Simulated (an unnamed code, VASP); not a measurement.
# One calculation of Ag, two programs

File POSCAR:

```
Ag
1.0
    2.9036957656      0.0000000000      0.0000000000
   -1.4518478828      2.5146742978      0.0000000000
    0.0000000000      0.0000000000      9.4956926571
Ag
4
Direct
    0.3333333333      0.6666666667      0.1250000000
    0.3333333333      0.6666666667      0.6250000000
    0.6666666667      0.3333333333      0.3750000000
    0.6666666667      0.3333333333      0.8750000000
```

The input INCAR.step1:

```
PREC = Accurate ; ENCUT = 520
ISMEAR = 0 ; SIGMA = 0.15
LREAL = False ; LASPH = True
NELM = 100 ; NBANDS = 30
GGA = PE ; ALGO = Normal
EDIFF = 1E-4 ; LWAVE = True
LCHARG = False
```

File INCAR.step2:

```
PREC = Accurate ; ENCUT = 520
EDIFF = 1E-7 ; ISMEAR = 0
SIGMA = 0.15 ; LREAL = False
LASPH = True ; NELM = 100
ALGO = Normal ; ISIF = 2
LWAVE = False ; LCHARG = True
METAGGA = R2SCAN ; LMIXTAU = True
LELF = True ; LVHAR = True
NBANDS = 30 ; ISTART = 1
```

File KPOINTS:

```
regular mesh
0
Gamma
  12 12 4
```

Input for the unnamed code:

```yaml
crystal:
  lattice:
    - [2.9036957664, 0.0, 0.0]
    - [-1.4518478832, 2.5146742985, 0.0]
    - [0.0, 0.0, 9.495692659]
  atoms:
    - { symbol: Ag, position: [0.3333333333, 0.6666666667, 0.125] }
    - { symbol: Ag, position: [0.3333333333, 0.6666666667, 0.625] }
    - { symbol: Ag, position: [0.6666666667, 0.3333333333, 0.375] }
    - { symbol: Ag, position: [0.6666666667, 0.3333333333, 0.875] }
basis:
  ecutwfc: 500
kpoints:
  mp_grid: { grid: [12, 12, 4] }
hamiltonian:
  xc: r2scan
scf:
  occupations: { method: gaussian, width: 0.15 }
output:
  forces: true
  stress: true
  eigenvalues: true
```

Alike in both runs: task single point; functional r2SCAN; k mesh 12 × 12 × 4; occupations gaussian, width 0.15 eV; no spin polarisation.

|  | VASP | unnamed code |
| --- | --- | --- |
| version | VASP 6.6.1 | unnamed code |
| potentials or method | VASP PAW PBE potentials, release 64 (Ag) | scalar-relativistic, plane waves, PAW |
| plane-wave cutoff (eV) | 520 | 500 |
| valence electrons in the cell | 44 | 76 |

The unnamed code gave:

* gap on the k mesh at the Fermi level (eV): none
* pressure (GPa): 0.1
* traceless stress, the component that is largest in VASP (GPa): -0.39

Task: Estimate VASP's values.

Result: gap on the k mesh at the Fermi level (eV): none; pressure (GPa): 0.2; traceless stress, the component that is largest in VASP (GPa): -0.40.

VASP's potentials were made for PBE, not for r2SCAN. A gap of «none» marks a metal or a gap that the smearing closes. VASP's potentials hold 44 valence electrons a cell and the unnamed code's 76, so a difference there can come from the potentials and not from the codes.

Cost of the runs:

|  | unnamed code | VASP |
| --- | --- | --- |
| wall time | 7.6 s | not given |
| run on | 2 threads | 1 core |
| processor | AMD EPYC 7R43 (Zen 3) | Intel Xeon Platinum 8259CL (Skylake/Cascade Lake) |
| launch command | `dft run input.yaml --threads 2 --pin off --max-ram 5120MiB --backend cpu --events-out ev --progress --plain --runs-dir out` | `mpirun -np 1 vasp_std > vasp.out` |

Each time is that of a single run on a host shared with other jobs, which can slow it. A time includes anything else that the run computed. The unnamed code was a development build. These times show the scale of the cost.
